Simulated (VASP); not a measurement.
Input of a VASP 6.6.1 run:

Contents of INCAR:

```
SYSTEM = CdSe
ALGO = Normal
EDIFF = 1E-6
ENCUT = 500
GGA = PE
GGA_COMPAT = .FALSE.
ISIF = 2
ISMEAR = 0
LASPH = .TRUE.
LCHARG = .FALSE.
LREAL = .FALSE.
LWAVE = .FALSE.
NBANDS = 26
NELM = 120
PREC = Accurate
SIGMA = 0.01
```

File KPOINTS:

```
k-points
0
G
  9 9 4
  0 0 0
```

POSCAR

```
CdSe
1.0
    4.3961208499      0.0000000000      0.0000000000
   -2.1980604250      3.8071523341      0.0000000000
    0.0000000000      0.0000000000      7.0814885272
Cd Se
2 2
Direct
    0.3333333333      0.6666666667     -0.0012405059
    0.6666666667      0.3333333333      0.4987594941
    0.3333333333      0.6666666667      0.3772405059
    0.6666666667      0.3333333333      0.8772405059
```

Potentials or basis: VASP PAW PBE potentials, release 64 (Cd, Se).

The run is started by

```bash
$ cat potpaw_PBE.64/Cd/POTCAR potpaw_PBE.64/Se/POTCAR > POTCAR
$ mpirun -np 1 vasp_std > vasp.out
```

Problem. Estimate the band gap on the k mesh.

Solution. 0.56 eV.

Problem. Estimate the pressure.

Solution. 0.4 GPa.

Stress tensor (GPa, compression positive):
```
0.25 0.00 0.00
0.00 0.25 0.00
0.00 0.00 0.81
```

Caveat: semilocal functionals underestimate gaps, and a narrow one can read as zero.

The PBE single point behind this (4 atoms in its input) needed 85 s of wall time on one MPI rank of Intel Xeon (Emerald Rapids). The host was shared with other jobs.
